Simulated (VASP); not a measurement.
Write the native input for VASP 6.6.1 that does the following.

- Task: single point
- Functional: PBE
- Dispersion: D3(BJ)
- Potentials or basis: VASP PAW PBE potentials, release 64 (Ti_sv, S)
- Cutoff: 400 eV
- k mesh: 9 × 9 × 1
- Occupations: gaussian, width 0.05 eV
- Spin: no spin polarisation
- Dipole correction: yes
- Further INCAR settings: ALGO = Normal; EDIFF = 1e-06; NBANDS = 33; NELMDL = -8

The structure of TiS2 lies in POSCAR:

```
TiS2
1.0
    3.3063494837      0.0000000000      0.0000000000
   -1.6531747418      2.8633826467      0.0000000000
    0.0000000000      0.0000000000     23.5434107970
Ti S
2 4
Direct
    0.0000000000      0.0000000000      0.2555110537
    1.0000000000      2.0000000000      0.4981475151
    0.3333333333      0.6666666667      0.3191402958
    0.3333333333      0.6666666667      0.1911362818
    0.6666666667      1.3333333333      0.5625250901
    0.6666666667      1.3333333333      0.4345206961
```

This cell differs from its parent crystal: layers slid over each other, then relaxed in part.

The input as run:

INCAR

```
SYSTEM = TiS2
ALGO = Normal
DIPOL = 0.5 0.5 0.377
EDIFF = 1E-6
ENCUT = 400
GGA = PE
GGA_COMPAT = .False.
IDIPOL = 3
ISIF = 2
ISMEAR = 0
IVDW = 12
LASPH = .True.
LCHARG = .True.
LDIPOL = .True.
LELF = .True.
LREAL = .False.
LVACPOTAV = .True.
LVHAR = .True.
LWAVE = .False.
NBANDS = 33
NELM = 120
NELMDL = -8
PREC = Accurate
SIGMA = 0.05
```

KPOINTS

```
k-points
0
Gamma
  9 9 1
  0 0 0
```

Potentials or basis: VASP PAW PBE potentials, release 64 (Ti_sv, S).

Command:

```sh
$ cat potpaw_PBE.64/Ti_sv/POTCAR potpaw_PBE.64/S/POTCAR > POTCAR
$ mpirun -np 1 vasp_std > vasp.out
```

It gave:

| Quantity | Value |
| --- | --- |
| Largest force | 0.009 eV/Å |
| Band gap on the k mesh | 0.35 eV (least direct gap 0.74 eV) |
| Dispersion energy per atom | -0.343 eV |

Caveat: the cell differs from its parent crystal (layers slid over each other, then relaxed in part).

Run time: 4.9 min on 1 thread of Intel Xeon 8259CL, on a shared host, peak memory 0.31 GiB.
